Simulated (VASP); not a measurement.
# YbB2 (P6/mmm) in VASP: a series of runs, part 3 of 3

VASP 6.6.1.

**6. Single point, PBE (11.92 Å³/atom)**

This run uses another cell than the first one, of 11.92 Å³/atom.

The input, INCAR:

```
PREC     = Accurate       # precision mode
ENCUT    = 520            # plane-wave cutoff, eV
EDIFF    = 1E-7           # SCF threshold, eV
ISMEAR   = 0              # smearing method
SIGMA    = 0.1            # smearing width, eV
LREAL    = False          # projectors in reciprocal space
LASPH    = True           # aspherical terms in the spheres
NELM     = 100            # most SCF steps
ALGO     = Normal         # electronic algorithm
ISIF     = 2              # what is computed and relaxed
LWAVE    = False          # write WAVECAR
LCHARG   = False          # write CHGCAR
GGA      = PE             # functional
NBANDS   = 22             # bands
```

The input, KPOINTS:

```
regular mesh
0
Gamma
  15 15 12
```

The input, POSCAR:

```
YbB2
1.0
    3.2580285806      0.0000000000      0.0000000000
   -1.6290142903      2.8215355170      0.0000000000
    0.0000000000      0.0000000000      3.8915342199
Yb B
1 2
Direct
    0.0000000000      0.0000000000      0.0000000000
    0.3333333333      0.6666666667      0.5000000000
    0.6666666667      0.3333333333      0.5000000000
```

Potentials or basis: VASP PAW PBE potentials, release 64 (Yb, B).

Command:

```
$ cat potpaw_PBE.64/Yb/POTCAR potpaw_PBE.64/B/POTCAR > POTCAR
$ mpirun -np 1 vasp_std > vasp.out
```

OUTCAR:

```text
PREC = Accurate
   ENCUT = 520
   EDIFF = 1E-7
   ISMEAR = 0
   LREAL = False
   LASPH = True
   NELM = 100
   ISIF = 2
   GGA = PE

 ion  position               nearest neighbor table
   1  0.000  0.000  0.000-   2 2.71   3 2.71   2 2.71   3 2.71   2 2.71   2 2.71   3 2.71   3 2.71
                             3 2.71   3 2.71   2 2.71   2 2.71
   2  0.333  0.667  0.500-   3 1.88   3 1.88   3 1.88   1 2.71   1 2.71   1 2.71   1 2.71   1 2.71
                             1 2.71
   3  0.667  0.333  0.500-   2 1.88   2 1.88   2 1.88   1 2.71   1 2.71   1 2.71   1 2.71   1 2.71
                             1 2.71

  LATTYP: Found a hexagonal cell.
[... 798 lines left out ...]
  --------------------------------------------------------------------------------------
  -------------------------------------------------------------------------------------
  Total       -0.8747580     -0.8747580     -0.8952775      0.0000000     -0.0000000      0.0000000
  in kB      -39.1775490    -39.1775490    -40.0965488      0.0000000     -0.0000000      0.0000000
  external PRESSURE =     -39.4838823 kB  Pullay stress =       0.0000000 kB

 VOLUME and BASIS-vectors are now :
 -----------------------------------------------------------------------------
  energy-cutoff  :      520.00
  volume of cell :       35.77
      direct lattice vectors                 reciprocal lattice vectors
     3.258028581  0.000000000  0.000000000     0.306934078  0.177208473  0.000000000
    -1.629014290  2.821535517  0.000000000     0.000000000  0.354416946  0.000000000
     0.000000000  0.000000000  3.891534220     0.000000000  0.000000000  0.256968060

 POSITION                                       TOTAL-FORCE (eV/Angst)
 -----------------------------------------------------------------------------------
      0.00000      0.00000      0.00000         0.000000      0.000000      0.000000
     -0.00000      1.88102      1.94577        -0.000000      0.000000      0.000000
      1.62901      0.94051      1.94577         0.000000      0.000000     -0.000000
 -----------------------------------------------------------------------------------
    total drift:                               -0.000000      0.000000     -0.000000

  FREE ENERGIE OF THE ION-ELECTRON SYSTEM (eV)
  ---------------------------------------------------
  free  energy   TOTEN  =       -18.1310020527 eV

  energy  without entropy=      -18.1138418768  energy(sigma->0) =      -18.12242196
```

OSZICAR:

```text
N       E                     dE             d eps       ncg     rms          rms(c)
DAV:   1     0.146675015348E+03    0.14668E+03   -0.10807E+04 11596   0.890E+03
DAV:   2    -0.800163147757E+00   -0.14748E+03   -0.13807E+03 11172   0.755E+02
DAV:   3    -0.182953247324E+02   -0.17495E+02   -0.16930E+02 11656   0.131E+02
[... 35 lines left out ...]
DAV:  39    -0.181310059649E+02    0.33325E-05   -0.63120E-06 14832   0.424E-02    0.109E-01
DAV:  40    -0.181310024454E+02    0.35196E-05   -0.11506E-05 12030   0.128E-01    0.286E-02
DAV:  41    -0.181310022526E+02    0.19282E-06   -0.44241E-07 10802   0.264E-02    0.209E-02
DAV:  42    -0.181310020842E+02    0.16831E-06   -0.37234E-07  6736   0.301E-02    0.111E-02
DAV:  43    -0.181310020527E+02    0.31537E-07   -0.11904E-07  7618   0.538E-03
   1 F= -.18131002E+02 E0= -.18122422E+02  d E =-.171602E-01
```

It took 6.5 min on 1 thread of Intel Xeon 6975P-C (Granite Rapids), shared host; peak memory 0.29 GiB.

Results:

```
Free energy            : -18.1310 eV
Pressure               : -3.9 GPa
Band gap on the k mesh : zero (bands 15 and 16 overlap by 1.23 eV)
```

Stress tensor (GPa, compression positive):
```
-3.92  0.00  0.00
 0.00 -3.92  0.00
 0.00  0.00 -4.01
```

Caveat: the cell stands under tension; spin-orbit coupling is left out, which moves the levels of the heavy elements. Spin polarisation is off, so any magnetic state and its effect on volume and gap are missing.

**7. The runs side by side**

| cell | gap on the mesh (eV) | pressure (GPa) |
| --- | --- | --- |
| a = 3.135, b = 3.135, c = 3.714 Å, angles 90.0, 90.0, 120.0°, 3 atoms | none | 17.6 |
| a = 3.167, b = 3.167, c = 3.758 Å, angles 90.0, 90.0, 120.0°, 3 atoms | none | 10.7 |
| a = 3.199, b = 3.199, c = 3.801 Å, angles 90.0, 90.0, 120.0°, 3 atoms | none | 5.1 |
| a = 3.229, b = 3.229, c = 3.846 Å, angles 90.0, 90.0, 120.0°, 3 atoms | none | 3.0 |
| a = 3.258, b = 3.258, c = 3.892 Å, angles 90.0, 90.0, 120.0°, 3 atoms | none | -3.9 |

Alike in all rows: task single point; level PBE; potentials or basis VASP PAW PBE potentials, release 64 (Yb, B); no spin polarisation; k mesh 15 × 15 × 12; cutoff (eV) 520; smearing gaussian 0.1 eV.

Caveats: spin-orbit coupling is left out, which moves the levels of the heavy elements; the cell stands under pressure (at least some runs); the cell stands under tension (at least some runs).

Absolute energies hang on the potentials; compare differences alone.
